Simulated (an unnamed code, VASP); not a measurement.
## One calculation of InP3, two programs

```
In P
1.0
     3.74271    2.16085    3.36746
    -3.74271    2.16085    3.36746
     0.00000   -4.32170    3.36746
In P
2 6
Cartesian
  0.0000 0.0000 2.7334
  0.0000 0.0000 7.3690
  2.0716 -1.1960 6.2010
  0.0000 2.3920 6.2010
  -2.0716 -1.1960 6.2010
  -2.0716 1.1960 3.9014
  2.0716 1.1960 3.9014
  0.0000 -2.3920 3.9014
```

Alike in both runs: functional r2SCAN; k mesh 6 × 6 × 6; occupations fermi-dirac, width 0.1 eV; no spin polarisation.

The unnamed code relaxed the structure, and its values are those at the end. VASP's run is a single point on that final structure, the one shown.

|  | VASP | unnamed code |
| --- | --- | --- |
| version | VASP 6.6.1 | unnamed code |
| potentials or method | VASP PAW PBE potentials, release 64 (In_d, P), cutoff 520 eV | PAW plane waves |
| valence electrons in the cell | 56 | 56 |

```tsv
	VASP	unnamed code	unnamed code less VASP
pressure (GPa)	-0.4	0.0	+0.39
rms of the force components (eV/Å)	0.055	0.005	-0.0502
```

VASP's potentials were made for PBE, not for r2SCAN. With one functional, cell and mesh, what is left measures potentials, basis and numerics. The unnamed code's warnings: stress scf threshold loose.

Run times:

|  | unnamed code | VASP |
| --- | --- | --- |
| wall time | 47 s | not given |
| run on | 2 threads | 1 core |
| processor | Arm Neoverse V1 | virtual AMD Turin |
| launch command | `dft run input.yaml --threads 2 --pin off --max-ram 5632MiB --backend cpu --events-out ev --progress --plain --runs-dir out` | `mpirun -np 1 vasp_std > vasp.out` |

Each time is that of a single run on a host shared with other jobs, which can slow it. The unnamed code's time covers its whole relaxation, of 2 steps. The unnamed code was a development build.
